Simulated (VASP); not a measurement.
A run of VASP 6.6.1 is set up as follows.

The input INCAR:

```
PREC     = Accurate       # precision mode
ENCUT    = 600            # plane-wave cutoff, eV
EDIFF    = 1E-7           # SCF threshold, eV
ISMEAR   = 1              # smearing method
SIGMA    = 0.1            # smearing width, eV
LREAL    = False          # projectors in reciprocal space
LASPH    = True           # aspherical terms in the spheres
NELM     = 100            # most SCF steps
ALGO     = Normal         # electronic algorithm
ISIF     = 8              # what is computed and relaxed
LWAVE    = False          # write WAVECAR
LCHARG   = False          # write CHGCAR
GGA      = PE             # functional
IBRION   = 2              # ionic algorithm
NSW      = 80             # ionic steps
EDIFFG   = -0.03          # ionic threshold
```

Contents of KPOINTS:

```
Automatic mesh
0
Gamma
  5 5 5
```

File POSCAR:

```
LiY3
1.0
    4.9197070000      0.0000000000      0.0000000000
    0.0000000000      4.9197070000      0.0000000000
    0.0000000000      0.0000000000      4.9197070000
Li Y
1 3
Direct
    0.0000000000      0.0000000000      0.0000000000
    0.5000000000      0.5000000000      0.0000000000
    0.5000000000      0.0000000000      0.5000000000
    0.0000000000      0.5000000000      0.5000000000
```

Potentials or basis: VASP PAW PBE potentials, release 64 (Li_sv, Y_sv).

Run with:

```console
$ cat potpaw_PBE.64/Li_sv/POTCAR potpaw_PBE.64/Y_sv/POTCAR > POTCAR
$ mpirun -np 1 vasp_std > vasp.out
```

**Question.** Predict the band gap on the k mesh.

**Answer.** Zero (bands 18 and 19 overlap by 0.64 eV).

Final structure:
```
CELL_PARAMETERS angstrom
4.91971 0.00000 0.00000
0.00000 4.91971 0.00000
0.00000 0.00000 4.91971
ATOMIC_POSITIONS crystal
Li 0.00000 0.00000 0.00000
Y 0.50000 0.50000 0.00000
Y 0.50000 0.00000 0.50000
Y 0.00000 0.50000 0.50000
```

Caveat: the relaxation stopped at its first step, so nothing moved.

Run time: the PBE cell relaxation behind this (4 atoms in its input) took 87 s (wall time) on one MPI rank of Intel Xeon 8481C. The host was shared with other jobs, which can slow a run.
